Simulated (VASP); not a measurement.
Input of a VASP 6.6.1 run:

File POSCAR:

```
TiCo3
1.0
    5.0389678942      0.0000000000      0.0000000000
   -2.5194839471      4.3638742052      0.0000000000
    0.0000000000      0.0000000000      4.2385477800
Ti Co
2 6
Direct
    0.3333333300      0.6666666700      0.2500000000
    0.6666666700      0.3333333300      0.7500000000
    0.8383728800      0.1616271100      0.2500000000
    0.8383728800      0.6767457700      0.2500000000
    0.3232542300      0.1616271100      0.2500000000
    0.1616271100      0.8383728800      0.7500000000
    0.1616271100      0.3232542300      0.7500000000
    0.6767457700      0.8383728800      0.7500000000
```

Contents of INCAR.step1:

```
SYSTEM = TiCo3
ALGO = Normal ; EDIFF = 1E-5
ENCUT = 660 ; GGA = PE
GGA_COMPAT = .FALSE. ; ISMEAR = 0
ISPIN = 2 ; LASPH = .TRUE.
LCHARG = .FALSE. ; LMAXMIX = 4
LREAL = .FALSE. ; LWAVE = .TRUE.
MAGMOM = 0 0 3 3 3 3 3 3 ; NBANDS = 53
NELM = 200 ; PREC = Accurate
SIGMA = 0.1
```

File INCAR.step2:

```
SYSTEM = TiCo3
ALGO = Normal ; EDIFF = 1E-6
ENCUT = 660 ; GGA_COMPAT = .FALSE.
ISIF = 2 ; ISMEAR = 0
ISPIN = 2 ; ISTART = 1
LASPH = .TRUE. ; LCHARG = .FALSE.
LMAXMIX = 4 ; LMIXTAU = .TRUE.
LORBIT = 11 ; LREAL = .FALSE.
LWAVE = .FALSE. ; MAGMOM = 0 0 3 3 3 3 3 3
METAGGA = R2SCAN ; NBANDS = 53
NELM = 200 ; PREC = Accurate
SIGMA = 0.1
```

KPOINTS

```
k-points
0
G
  6 6 4
  0 0 0
```

Potentials or basis: VASP PAW PBE potentials, release 64 (Ti_sv, Co).

Launch:

```console
$ cat potpaw_PBE.64/Ti_sv/POTCAR potpaw_PBE.64/Co/POTCAR > POTCAR
$ cp INCAR.step1 INCAR
$ mpirun -np 1 vasp_std > vasp.out
$ cp INCAR.step2 INCAR
$ mpirun -np 1 vasp_std > vasp.out
```

**Question.** Estimate the net moment.

**Answer.** 6.14 μB per cell.

**Question.** Estimate the site moments.

**Answer.** Ti -0.68; Co +1.35 μB.

Stress tensor (GPa, compression positive):
```
-0.04  0.00  0.00
 0.00 -0.04  0.00
 0.00  0.00 -1.34
```

Caveat: the k points lie up to 0.37 Å⁻¹ apart; the PAW data sets were made with another functional, which shifts forces and pressure a little.

Timing: the r2SCAN single point behind this (8 atoms in its input) took 10 min of wall time on one MPI rank of Intel Xeon 6975P-C (Granite Rapids). The host was shared, so the time is rough.
